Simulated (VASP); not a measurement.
# Hf3Si4O16 (a cell with a defect) in VASP: a series of runs

The runs below take Hf3Si4O16 (a cell with a defect) through single point, with PBE.

Program: VASP 6.6.1. These are calculated values, not measurements. Logs are shortened: lines on timing, memory, paths and dates and some standing lists are left out, and cuts for length are marked.

## 1. The cell of the first run

The cell holds a defect, 23 atoms: a = 6.647 Å, b = 6.647 Å, c = 6.015 Å, α = 90.00°, β = 90.00°, γ = 90.00°.

## 2. Single point, PBE, collinear spin

Contents of INCAR:

```
PREC = Accurate
ENCUT = 520
EDIFF = 1E-6
ISMEAR = -1
SIGMA = 0.01
LREAL = False
LASPH = True
NELM = 200
ALGO = Normal
ISIF = 2
LWAVE = False
LCHARG = True
ISPIN = 2
MAGMOM = 0 0 0 0 0 0 0 0 0.04 0.17 0 0 0.17 0 0.04 0.04 0 0 0.17 0 0.17 0 0.04
LORBIT = 11
NUPDOWN = 1.0
LMAXMIX = 4
GGA = PE
LELF = True
LVHAR = True
NELECT = 145.0
NBANDS = 92
GGA_COMPAT = False
```

Contents of KPOINTS:

```
Automatic mesh
0
Gamma
  1 1 1
```

Contents of POSCAR:

```
Hf3Si4O16
1.0
    6.6465279200      0.0000000000      0.0000000000
    0.0000000000      6.6465279200      0.0000000000
    0.0000000000      0.0000000000      6.0147349600
Hf Si O
3 4 16
Direct
   -0.0006567402     -0.0004950063     -0.0001066461
   -0.0005664598      0.4994361897      0.2584792072
    0.4993631394     -0.0004989176      0.7413328780
   -0.0007250091      0.4995250406      0.7482744138
    0.4993401047     -0.0005593295      0.2516036262
   -0.0006059776     -0.0005446284      0.4999528528
    0.4994322119      0.4994766189      0.0000688567
    0.0012686367      0.8144876182      0.3257131621
    0.4971101626      0.2905091686      0.8578456973
    0.1764669197      0.4928882758      0.5660147055
    0.6947647244      0.0013085668      0.0864051167
    0.3039672037     -0.0024234810      0.0862978310
    0.8222619179      0.5061056418      0.5658246803
   -0.0022835927      0.1843693748      0.3256195701
    0.5018894433      0.7084347625      0.8578391418
    0.2903669162      0.4972398564      0.1421382693
    0.8143646588      0.0015186819      0.6740811269
    0.0008548245      0.6949211727      0.9135235101
    0.4923019828      0.1765762058      0.4338636487
   -0.0024700251      0.3040997498      0.9135262327
    0.5061570662      0.8223424014      0.4339241561
    0.1842369838     -0.0025142689      0.6743469993
    0.7083564336      0.5017742456      0.1423730301
```

Potentials or basis: VASP PAW PBE potentials, release 64 (Hf_pv, Si, O).

Launch:

```console
$ cat potpaw_PBE.64/Hf_pv/POTCAR potpaw_PBE.64/Si/POTCAR potpaw_PBE.64/O/POTCAR > POTCAR
$ mpirun -np 1 vasp_gam > vasp.out
```

OUTCAR:

```text
PREC = Accurate
   ENCUT = 520
   EDIFF = 1E-6
   ISMEAR = -1
   LREAL = False
   LASPH = True
   NELM = 200
   ISIF = 2
   ISPIN = 2
   LORBIT = 11
   NUPDOWN = 1.0
   GGA = PE
   NELECT = 145.0

 ion  position               nearest neighbor table
   1  0.999  1.000  1.000-  18 2.09  20 2.09  11 2.09  12 2.09  22 2.31  14 2.31  17 2.31   8 2.31
                             6 3.01   6 3.01   2 3.67   3 3.67   3 3.67   2 3.67
   2  0.999  0.499  0.258-  16 2.06  23 2.06  14 2.13   8 2.13  13 2.19  10 2.19  20 2.45  18 2.45
                             4 2.95   4 3.07   1 3.67   1 3.67
   3  0.499  1.000  0.741-   9 2.06  15 2.06  17 2.13  22 2.13  21 2.19  19 2.19  12 2.45  11 2.45
                             5 2.95   5 3.07   1 3.67   1 3.67
   4  0.999  0.500  0.748-  13 1.61  10 1.61  18 1.64  20 1.64   2 2.95   2 3.07
   5  0.499  0.999  0.252-  19 1.61  21 1.61  11 1.64  12 1.64   3 2.95   3 3.07
   6  0.999  0.999  0.500-  17 1.62  22 1.62   8 1.62  14 1.62   1 3.01   1 3.01
   7  0.499  0.499  0.000-  15 1.63   9 1.63  23 1.63  16 1.63
   8  0.001  0.814  0.326-   6 1.62   2 2.13   1 2.31
   9  0.497  0.291  0.858-   7 1.63   3 2.06
  10  0.176  0.493  0.566-   4 1.61   2 2.19
  11  0.695  0.001  0.086-   5 1.64   1 2.09   3 2.45
  12  0.304  0.998  0.086-   5 1.64   1 2.09   3 2.45
  13  0.822  0.506  0.566-   4 1.61   2 2.19
  14  0.998  0.184  0.326-   6 1.62   2 2.13   1 2.31
  15  0.502  0.708  0.858-   7 1.63   3 2.06
  16  0.290  0.497  0.142-   7 1.63   2 2.06
  17  0.814  0.002  0.674-   6 1.62   3 2.13   1 2.31
  18  0.001  0.695  0.914-   4 1.64   1 2.09   2 2.45
  19  0.492  0.177  0.434-   5 1.61   3 2.19
  20  0.998  0.304  0.914-   4 1.64   1 2.09   2 2.45
  21  0.506  0.822  0.434-   5 1.61   3 2.19
  22  0.184  0.997  0.674-   6 1.62   3 2.13   1 2.31
  23  0.708  0.502  0.142-   7 1.63   2 2.06

  LATTYP: Found a simple tetragonal cell.
 ALAT       =     6.6465279200
 C/A-ratio  =     0.9049439094

  Lattice vectors:

 A1 = (   6.6465279200,   0.0000000000,   0.0000000000)
 A2 = (   0.0000000000,   6.6465279200,   0.0000000000)
 A3 = (   0.0000000000,   0.0000000000,   6.0147349600)

Analysis of symmetry for initial positions (statically):
=====================================================================
 Subroutine PRICEL returns:
 Original cell was already a primitive cell.

 Routine SETGRP: Setting up the symmetry group for a
 simple tetragonal supercell.

 Subroutine GETGRP returns: Found  1 space group operations
 (whereof  1 operations were pure point group operations)
 out of a pool of 16 trial point group operations.

The static configuration has the point symmetry C_1 .

Analysis of symmetry for dynamics (positions and initial velocities):
[... 187 lines left out ...]
  free energy    TOTEN  =      -180.37355358 eV

  energy without entropy =     -180.37031939  energy(sigma->0) =     -180.37193648

 E-fermi :   2.7967     XC(G=0): -10.5881

 val. band max:        2.7644310892   @ k =   0.0000   0.0000   0.0000
 cond. band min:       2.8290301265   @ k =   0.0000   0.0000   0.0000
 fundamental gap:      0.0645990374
 Fermi energy:         2.8261717220

 spin component 1

 k-point     1 :       0.0000    0.0000    0.0000
  band No.  band energies     occupation
      1     -27.9566      1.00000
      2     -27.9484      1.00000
      3     -27.9442      1.00000
      4     -27.4416      1.00000
      5     -27.4384      1.00000
      6     -27.3318      1.00000
[... 76 lines left out ...]
     83       8.7811      0.00000
     84       8.9055      0.00000
 Fermi energy:         2.7967306089

 spin component 2

 k-point     1 :       0.0000    0.0000    0.0000
  band No.  band energies     occupation
      1     -27.9577      1.00000
      2     -27.9494      1.00000
      3     -27.9453      1.00000
      4     -27.4444      1.00000
      5     -27.4412      1.00000
      6     -27.3326      1.00000
[... 76 lines left out ...]
     83       8.8026      0.00000
     84       8.9231      0.00000
 [bands above 84 left out]

------------------------ aborting loop because EDIFF is reached ----------------------------------------

  FORCE on cell =-STRESS in cart. coord.  units (eV):
  Direction    XX          YY          ZZ          XY          YZ          ZX
  --------------------------------------------------------------------------------------
  -------------------------------------------------------------------------------------
  Total       25.6418453     25.6107295     35.7043608      0.9772621      0.0009589      0.0049237
  in kB      154.6157375    154.4281150    215.2909046      5.8927154      0.0057820      0.0296888
  external PRESSURE =     174.7782524 kB  Pullay stress =       0.0000000 kB

 VOLUME and BASIS-vectors are now :
 -----------------------------------------------------------------------------
  energy-cutoff  :      520.00
  volume of cell :      265.71
      direct lattice vectors                 reciprocal lattice vectors
     6.646527920  0.000000000  0.000000000     0.150454495  0.000000000  0.000000000
     0.000000000  6.646527920  0.000000000     0.000000000  0.150454495  0.000000000
     0.000000000  0.000000000  6.014734960     0.000000000  0.000000000  0.166258365

 POSITION                                       TOTAL-FORCE (eV/Angst)
 -----------------------------------------------------------------------------------
      6.64216      6.64324      6.01409         0.000609     -0.001818      0.009326
      6.64276      3.31952      1.55468        -0.000752      0.004286      0.056350
      3.31903      6.64321      4.45892         0.000687     -0.001546     -0.050664
      6.64171      3.32011      4.50067         0.002476     -0.002759      0.074582
      3.31888      6.64281      1.51333        -0.002654     -0.000189     -0.067473
      6.64250      6.64291      3.00708        -0.000550     -0.001464     -0.010269
[... 15 lines left out ...]
      1.22454      6.62982      4.05602         0.135330     -0.002066      0.114727
      4.70811      3.33506      0.85634         0.186444     -0.010868      0.068191
 -----------------------------------------------------------------------------------
    total drift:                                0.000628      0.000548     -0.000286

  FREE ENERGIE OF THE ION-ELECTRON SYSTEM (eV)
  ---------------------------------------------------
  free  energy   TOTEN  =      -180.3735535808 eV

  energy  without entropy=     -180.3703193876  energy(sigma->0) =     -180.37193648

 total charge

# of ion       s       p       d       tot
------------------------------------------
    1        0.276   6.645   1.454   8.376
    2        0.282   6.640   1.458   8.380
    3        0.282   6.639   1.457   8.378
    4        0.682   1.060   0.000   1.742
    5        0.682   1.060   0.000   1.742
    6        0.669   1.064   0.000   1.732
[... 15 lines left out ...]
   22        1.549   3.661   0.000   5.211
   23        1.554   3.613   0.000   5.167
--------------------------------------------------
tot         28.416  81.979   4.369 114.764

 magnetization (x)

# of ion       s       p       d       tot
------------------------------------------
    1       -0.000  -0.000  -0.002  -0.002
    2       -0.001   0.005  -0.003   0.001
    3       -0.001   0.005  -0.003   0.001
    4       -0.002  -0.001   0.000  -0.003
    5       -0.002  -0.001   0.000  -0.003
    6       -0.000   0.000   0.000  -0.000
[... 15 lines left out ...]
   22       -0.000   0.001   0.000   0.001
   23        0.001   0.041   0.000   0.042
--------------------------------------------------
tot          0.008   0.856  -0.008   0.856
```

Run time: 2.8 min. Hardware: 1 thread of Intel Xeon 8481C, shared host; peak memory 0.43 GiB.

What came out:

```
Free energy                                           : -180.3736 eV
Largest force                                         : 0.213 eV/Å
Net moment                                            : 1.00 μB per cell
Site moments                                          : Hf -0.00, +0.00 (each value once); Si -0.00; O +0.00, +0.04, +0.17 (each value once) μB
Valence electrons inside the program's atomic spheres : Hf 8.38; Si 1.74, 1.73, 1.68 (each value once); O 5.21, 5.17, 5.11, 5.19 (each value once)
```

Forces on the atoms (eV/Å):
```
Hf   0.001 -0.002  0.009
Hf  -0.001  0.004  0.056
Hf   0.001 -0.002 -0.051
Si   0.002 -0.003  0.075
Si  -0.003  0.000 -0.067
Si  -0.001 -0.001 -0.010
Si  -0.002  0.000  0.000
O    0.001 -0.128 -0.115
O    0.008 -0.196 -0.079
O    0.002 -0.005 -0.147
O    0.143 -0.007 -0.092
O   -0.139  0.008 -0.096
O   -0.004  0.002 -0.146
O   -0.005  0.133 -0.112
O   -0.010  0.197 -0.080
O   -0.189  0.009  0.069
O   -0.131  0.002  0.118
O   -0.004  0.134  0.090
O   -0.001  0.008  0.154
O    0.009 -0.134  0.090
O    0.002 -0.007  0.152
O    0.135 -0.002  0.115
O    0.186 -0.011  0.068
```

Caveat: the k points lie up to 1.04 Å⁻¹ apart, too coarse for converged energies, forces and pressures; the cell carries a net charge on a neutralising background, which shifts energy and pressure; the cell is charged against a uniform background, so pressure and absolute levels hang on convention; spin-orbit coupling is left out, which moves the levels of the heavy elements; the total moment is fixed, so each spin has its own Fermi level and the state may be an excited one.

(Part 1 of 2 ends here.)
